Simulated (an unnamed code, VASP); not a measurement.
# H2W12N in VASP and in the unnamed code

```
CELL_PARAMETERS angstrom
5.47220 0.00000 0.00000
-1.82407 5.15924 0.00000
0.00000 0.00000 23.08188
ATOMIC_POSITIONS crystal
W 0.25000 0.25000 0.34659
W 0.25000 0.75000 0.34659
W 0.75000 0.25000 0.34659
W 0.75000 0.75000 0.34659
W 0.49764 0.50309 0.44099
W 0.50236 0.99688 0.44099
W 0.99782 0.50177 0.44120
W 0.00224 0.99824 0.44120
W 0.75063 0.75032 0.54020
W 0.74787 0.24073 0.53340
W 0.24931 0.74970 0.54019
W 0.25221 0.25936 0.53339
N 0.99996 0.74995 0.61324
H 0.03935 0.91045 0.63888
H 0.96055 0.58944 0.63887
```

Alike in both runs: task single point; functional PBE; dispersion D3(BJ); k mesh 4 × 4 × 1; occupations gaussian, width 0.1 eV; no spin polarisation.

|  | VASP | unnamed code |
| --- | --- | --- |
| version | VASP 6.6.1 | unnamed code |
| potentials or method | VASP PAW PBE potentials, release 64 (W_sv, N, H) | scalar-relativistic, plane waves, PAW |
| plane-wave cutoff (eV) | 520 | 420 |
| valence electrons in the cell | 175 | 175 |

The unnamed code gave:

```
gap on the k mesh at the Fermi level (eV) : none
rms of the force components (eV/Å)        : 0.064
```

Task: Which values does VASP return?

Result: gap on the k mesh at the Fermi level (eV): none; rms of the force components (eV/Å): 0.067.

Atom by atom the forces differ by 0.018 eV/Å (rms over components). A gap of «none» marks a metal or a gap that the smearing closes.

Spin-orbit coupling is off throughout.

Run times:

|  | VASP | unnamed code |
| --- | --- | --- |
| wall time | not given | 6 s |
| run on | 1 core | 8 threads |
| processor | Intel Xeon 8481C | Intel Xeon Platinum 8375C (Ice Lake) |
| launch command | `mpirun -np 1 vasp_std > vasp.out` | `dft run input.yaml --threads 8 --pin off --max-ram 20480MiB --backend cpu --events-out ev --progress --plain --runs-dir out` |

Each time is that of a single run on a shared host, so it is rough. A time includes anything else that the run computed. The unnamed code was a development build.
